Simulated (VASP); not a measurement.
Crystal: KCd4Ir3.

```
Cd Ir K
1.0
     2.15114    3.72588    0.00000
    -2.15114    3.72588    0.00000
     0.00000   -2.48392   11.51727
Cd Ir K
4 3 1
Direct
  0.08918 0.08918 0.26754
  0.91082 0.91082 0.73246
  0.30141 0.30141 0.90423
  0.69859 0.69859 0.09577
  0.22775 0.22775 0.68325
  0.77225 0.77225 0.31675
  0.00000 0.00000 0.00000
  0.50000 0.50000 0.50000
```

Base run:

* Program: VASP 6.6.1
* Functional: PBE
* Potentials or basis: VASP PAW PBE potentials, release 64 (Cd, Ir, K_sv)
* Cutoff: 520 eV
* k mesh: 5 × 5 × 5
* Occupations: fermi-dirac, width 0.1 eV
* Spin: no spin polarisation
* Hubbard terms: Ir d U = 3.0 eV

Its results: pressure 6.1 GPa; largest force 1.290 eV/Å.

Q: The run is repeated on the same cell with these changes: hubbard terms from Ir d U = 3.0 eV to none. What comes out?

A: Pressure 8.2 GPa; largest force 1.543 eV/Å.

Caveats: the cell stands under pressure; forces of over 1 eV/Å act on the atoms, so gaps and moduli don't describe the material at rest; U without spin polarisation on a metal has little footing (at least some runs); the U is typed as a test and isn't derived for this compound (at least some runs).

Wall-clock times with 8 atoms in the input: PBE single point, 85 s; PBE+U single point, 99 s. They ran on one MPI rank of Intel Xeon 6975P-C (Granite Rapids). Launch command: `mpirun -np 1 vasp_std > vasp.out`. Each time covers all that its run computed. The hosts were shared with other jobs.
